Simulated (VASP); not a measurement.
A run of VASP 6.6.1 is set up as follows.

POSCAR

```
BeSe
1.0
    2.5814836976      2.5814836976      0.0000000000
   -2.5814836976      2.5814836976      0.0000000000
    0.2190461554      0.2190461554      5.1629673952
Be Se
2 2
Direct
   -0.0042211773      0.0000000000      0.0004700831
    0.4957788227      0.5000000000      0.5004700831
    0.5042211773      0.0000000000      0.7495299169
    0.0042211773      0.5000000000      0.2495299169
```

File INCAR.step1:

```
ALGO     = Normal         # electronic algorithm
EDIFF    = 1E-5           # SCF threshold, eV
ENCUT    = 660            # plane-wave cutoff, eV
GGA      = PE             # functional
GGA_COMPAT= False        
ISMEAR   = 0              # smearing method
LASPH    = True           # aspherical terms in the spheres
LCHARG   = False          # write CHGCAR
LREAL    = False          # projectors in reciprocal space
LWAVE    = True           # write WAVECAR
NBANDS   = 16             # bands
NELM     = 120            # most SCF steps
PREC     = Accurate       # precision mode
SIGMA    = 0.02           # smearing width, eV
```

INCAR.step2

```
ALGO     = Normal         # electronic algorithm
EDIFF    = 1E-6           # SCF threshold, eV
ENCUT    = 660            # plane-wave cutoff, eV
GGA_COMPAT= False        
ISIF     = 2              # what is computed and relaxed
ISMEAR   = 0              # smearing method
ISTART   = 1            
LASPH    = True           # aspherical terms in the spheres
LCHARG   = False          # write CHGCAR
LMIXTAU  = True         
LREAL    = False          # projectors in reciprocal space
LWAVE    = False          # write WAVECAR
METAGGA  = R2SCAN         # meta-GGA
NBANDS   = 16             # bands
NELM     = 120            # most SCF steps
PREC     = Accurate       # precision mode
SIGMA    = 0.02           # smearing width, eV
```

The input KPOINTS:

```
k-points
0
Gamma
  6 6 6
```

Potentials or basis: VASP PAW PBE potentials, release 64 (Be, Se).

Command:

```bash
$ cat potpaw_PBE.64/Be/POTCAR potpaw_PBE.64/Se/POTCAR > POTCAR
$ cp INCAR.step1 INCAR
$ mpirun -np 1 vasp_std > vasp.out
$ cp INCAR.step2 INCAR
$ mpirun -np 1 vasp_std > vasp.out
```

(1) Predict the band gap on the k mesh.

(2) What does it give for the largest force?

(3) What does it give for the pressure?

Answers

(1) 2.83 eV.

(2) 0.005 eV/Å.

(3) 0.4 GPa.

Caveat: the cell differs from its parent crystal (shear of c along a, cell held: +6.0 %, then relaxed in part); the PAW data sets were made with another functional, which shifts forces and pressure a little.

Cost: the r2SCAN single point behind this (4 atoms in its input) took 3.7 min (wall time) on one MPI rank of Intel Xeon Platinum 8488C (Sapphire Rapids). The host was shared with other jobs, which can slow a run.
